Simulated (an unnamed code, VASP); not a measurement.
## Two plane-wave programs on WS2

POSCAR

```
WS2
1.0
    3.2757203611      0.0000000000      0.0000000000
   -1.6378601806      2.8368570484      0.0000000000
    0.0000000000      0.0000000000     30.8325707176
W S
1 2
Direct
    0.3333333333      0.6666666667      0.2918991116
    0.6666666667      0.3333333333      0.3414781776
    0.6666666667      0.3333333333      0.2423200456
```

The input INCAR.step1:

```
SYSTEM = WS2
PREC = Accurate ; ENCUT = 520
EDIFF = 1E-5 ; ISMEAR = 0
SIGMA = 0.01 ; LREAL = .False.
LASPH = .True. ; NELM = 100
ALGO = Normal ; ISIF = 2
LWAVE = .True. ; LCHARG = .False.
LDIPOL = .True. ; IDIPOL = 3
DIPOL = 0.5 0.5 0.292 ; GGA = PE
NBANDS = 20
```

INCAR.step2

```
SYSTEM = WS2
PREC = Accurate ; ENCUT = 520
EDIFF = 1E-7 ; ISMEAR = 0
SIGMA = 0.01 ; LREAL = .False.
LASPH = .True. ; NELM = 100
ALGO = Normal ; ISIF = 2
LWAVE = .False. ; LCHARG = .False.
LDIPOL = .True. ; IDIPOL = 3
DIPOL = 0.5 0.5 0.292 ; GGA = PE
LHFCALC = .True. ; HFSCREEN = 0.2079
PRECFOCK = Normal ; ISTART = 1
NBANDS = 20
```

The input KPOINTS:

```
regular mesh
0
Gamma
  6 6 1
  0 0 0
```

Input for the unnamed code:

```yaml
crystal:
  lattice:
    - [3.2757203611, 0.0, 0.0]
    - [-1.6378601806, 2.8368570484, 0.0]
    - [0.0, 0.0, 30.8325707176]
  atoms:
    - { symbol: W, position: [0.3333333333, 0.6666666667, 0.2918991116] }
    - { symbol: S, position: [0.6666666667, 0.3333333333, 0.3414781776] }
    - { symbol: S, position: [0.6666666667, 0.3333333333, 0.2423200456] }
  periodic: [true, true, false]
kpoints:
  mp_grid: { grid: [6, 6, 1] }
  band_path:
    path: [[0.0, 0.0, 0.0], [0.5, 0.0, 0.0], [0.3333333333, 0.3333333333, 0.0]]
    npoints: 1
hamiltonian:
  xc: hse06
scf:
  occupations: { method: fixed }
  n_extra_bands: 4
output:
  forces: true
  stress: true
  eigenvalues: true
```

Change from the starting cell: hydrostatic strain +3.0%.

Alike in both runs: task single point; functional HSE06; k mesh 6 × 6 × 1; no spin polarisation.

```csv
,VASP,unnamed code
version,VASP 6.6.1,unnamed code
potentials or method,"VASP PAW PBE potentials, release 64 (W_sv, S)","plane waves, PAW"
plane-wave cutoff (eV),520,420
occupations,"gaussian, width 0.01 eV",fixed
valence electrons in the cell,26,26
```

```tsv
	VASP	unnamed code	unnamed code less VASP
gap on the k mesh at the Fermi level (eV)	1.53	1.52	-0.016
rms of the force components (eV/Å)	0.114	0.089	-0.0255
```

Atom by atom the forces differ by 0.025 eV/Å (rms over components). The unnamed code's warnings: stress exchange threshold loose, stress scf threshold loose.

Neither program's run includes spin-orbit coupling.

How long it took:

- unnamed code: 18 s of wall time on 1 NVIDIA H100 GPU, with 2 threads of an AMD EPYC 7R13 (Zen 3).

Each run was timed once on a shared host, so it is rough. A run may also have computed things that aren't shown. The unnamed code was a development build.
